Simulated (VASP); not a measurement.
A run of VASP 6.6.1:

File INCAR:

```
PREC     = Accurate       # precision mode
ENCUT    = 600            # plane-wave cutoff, eV
EDIFF    = 1E-6           # SCF threshold, eV
ISMEAR   = 0              # smearing method
SIGMA    = 0.2            # smearing width, eV
LREAL    = F              # projectors in reciprocal space
LASPH    = T              # aspherical terms in the spheres
NELM     = 120            # most SCF steps
ALGO     = Normal         # electronic algorithm
ISIF     = 2              # what is computed and relaxed
LWAVE    = F              # write WAVECAR
LCHARG   = F              # write CHGCAR
GGA      = PE             # functional
NBANDS   = 23             # bands
GGA_COMPAT= F
```

Contents of KPOINTS:

```
Automatic mesh
0
Gamma
  3 3 3
```

The input POSCAR:

```
Al7N
1.0
    5.1995562784      0.0000000000      0.0000000000
    0.0000000000      5.1995562784      0.0000000000
    0.0000000000      0.0000000000      5.1995562784
Al N
7 1
Direct
    0.0000000000      0.5000000000      0.5000000000
    0.5000000000      0.0000000000      0.5000000000
    0.5000000000      0.5000000000      0.0000000000
    0.0000000000      0.0000000000      0.0000000000
    0.5000000000      0.0000000000      0.0000000000
    0.0000000000      0.5000000000      0.0000000000
    0.0000000000      0.0000000000      0.5000000000
    0.5000000000      0.5000000000      0.5000000000
```

Potentials or basis: VASP PAW PBE potentials, release 64 (Al, N).

Run with:

```sh
$ cat potpaw_PBE.64/Al/POTCAR potpaw_PBE.64/N/POTCAR > POTCAR
$ mpirun -np 1 vasp_std > vasp.out
```

Hardware: 1 thread of Intel Xeon 8481C, on a shared host.

**Question.** How long does it take, and how much memory?

**Answer.** Wall time 22 s on 1 thread of Intel Xeon 8481C, with other jobs on the host, peak memory 0.25 GiB. Counts: scf iterations 16, k points 4.
